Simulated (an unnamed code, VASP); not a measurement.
**One calculation of Ag, two programs**

```
Ag
1.0
     2.90368    0.00000    0.00000
    -1.45184    2.51466    0.00000
     0.00000    0.00000    4.74754
Ag
2
Direct
  0.33333 0.66667 0.25000
  0.66667 0.33333 0.75000
```

Alike in both runs: task single point; functional r2SCAN; k mesh 24 × 24 × 12; occupations gaussian, width 0.1 eV; no spin polarisation.

|  | VASP | unnamed code |
| --- | --- | --- |
| version | VASP 6.6.1 | unnamed code |
| potentials or method | VASP PAW PBE potentials, release 64 (Ag) | scalar-relativistic, plane waves, PAW |
| plane-wave cutoff (eV) | 520 | 500 |
| valence electrons in the cell | 22 | 38 |

The unnamed code gave:

```
gap on the k mesh at the Fermi level (eV)                     : none
pressure (GPa)                                                : -0.1
traceless stress, the component that is largest in VASP (GPa) : 0.25
```

Problem. What did VASP give for the same quantities?

Solution. gap on the k mesh at the Fermi level (eV): none; pressure (GPa): 0.0; traceless stress, the component that is largest in VASP (GPa): 0.25.

VASP's potentials were made for PBE, not for r2SCAN. A gap of «none» marks a metal or a gap that the smearing closes. With one functional, cell and mesh, what is left measures potentials, basis and numerics. VASP's potentials hold 22 valence electrons a cell and the unnamed code's 38, so a difference there can come from the potentials and not from the codes.

Run times:

- unnamed code: 22 s of wall time on 1 thread of an Intel Xeon Platinum 8488C (Sapphire Rapids), started by `dft run input.yaml --threads 1 --pin off --max-ram 2560MiB --backend cpu --events-out ev --progress --plain --runs-dir out`.

Each time is that of a single run on a shared host, so it is rough. A run may also have computed things that aren't shown. The unnamed code was a development build. These times show the scale of the cost.
